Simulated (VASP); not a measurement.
Lu2SiO, 4 atoms in the cell. The typed cell holds 4 atoms: a = 5.133 Å, b = 5.133 Å, c = 3.249 Å, α = 90.00°, β = 90.00°, γ = 97.69°. The cell was generated, and may not be a known phase.

- Program: VASP 6.6.1
- Task: single point
- Functional: PBE
- Potentials or basis: VASP PAW PBE potentials, release 64 (Lu, Si, O)
- Cutoff: 600 eV
- k mesh: 3 × 3 × 4
- Occupations: gaussian, width 0.15 eV
- Spin: no spin polarisation
- Dipole correction: no
- Further INCAR settings: ALGO = Normal; EDIFF = 1e-06; NBANDS = 38

Potentials or basis: VASP PAW PBE potentials, release 64 (Lu, Si, O).

The run is started by

```console
$ cat potpaw_PBE.64/Lu/POTCAR potpaw_PBE.64/Si/POTCAR potpaw_PBE.64/O/POTCAR > POTCAR
$ mpirun -np 1 vasp_std > vasp.out
```

Hardware: 1 thread of Intel(R) Xeon(R) Processor (Emerald Rapids), on a shared host.

**Question.** How long does it take, and how much memory?

**Answer.** Wall time 52 s on 1 thread of Intel(R) Xeon(R) Processor (Emerald Rapids), with other jobs on the host, peak memory 0.24 GiB. Counts: scf iterations 15, k points 12.
